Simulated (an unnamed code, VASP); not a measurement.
## Two plane-wave programs on Mg2C

```
Mg C
1.0
     0.00000    2.88794    2.88794
     2.88794    0.00000    2.88794
     2.88794    2.88794    0.00000
Mg C
2 1
Direct
  0.25000 0.25000 0.25000
  0.75000 0.75000 0.75000
  0.00000 0.00000 0.00000
```

Change from the starting cell: species swapped into the Si2Ir type (Fm-3m, No. 225).

Alike in both runs: task single point; functional PBE; k mesh 6 × 6 × 6; occupations gaussian, width 0.1 eV; no spin polarisation.

|  | VASP | unnamed code |
| --- | --- | --- |
| version | VASP 6.6.1 | unnamed code |
| potentials or method | VASP PAW PBE potentials, release 64 (Mg, C), cutoff 600 eV | scalar-relativistic, plane waves, PAW |
| valence electrons in the cell | 8 | 24 |

The unnamed code gave:

```
gap on the k mesh at the Fermi level (eV) : 0.37
least direct gap on the mesh (eV)         : 0.37
pressure (GPa)                            : -10.9
```

**Question.** What did VASP give for the same quantities?

**Answer.** gap on the k mesh at the Fermi level (eV): 0.37; least direct gap on the mesh (eV): 0.37; pressure (GPa): -11.2.

With one functional, cell and mesh, what is left measures potentials, basis and numerics. VASP's potentials hold 8 valence electrons a cell and the unnamed code's 24, so a difference there can come from the potentials and not from the codes.

Cost of the runs:

- unnamed code: 0.69 s of wall time on 1 thread of an Arm Neoverse V2, started by `dft run input.yaml --threads 1 --pin off --max-ram 2560MiB --backend cpu --events-out ev --progress --plain --runs-dir out`.

Each time is that of a single run on a host shared with other jobs, which can slow it. A time includes anything else that the run computed. The unnamed code was a development build. These times show the scale of the cost.
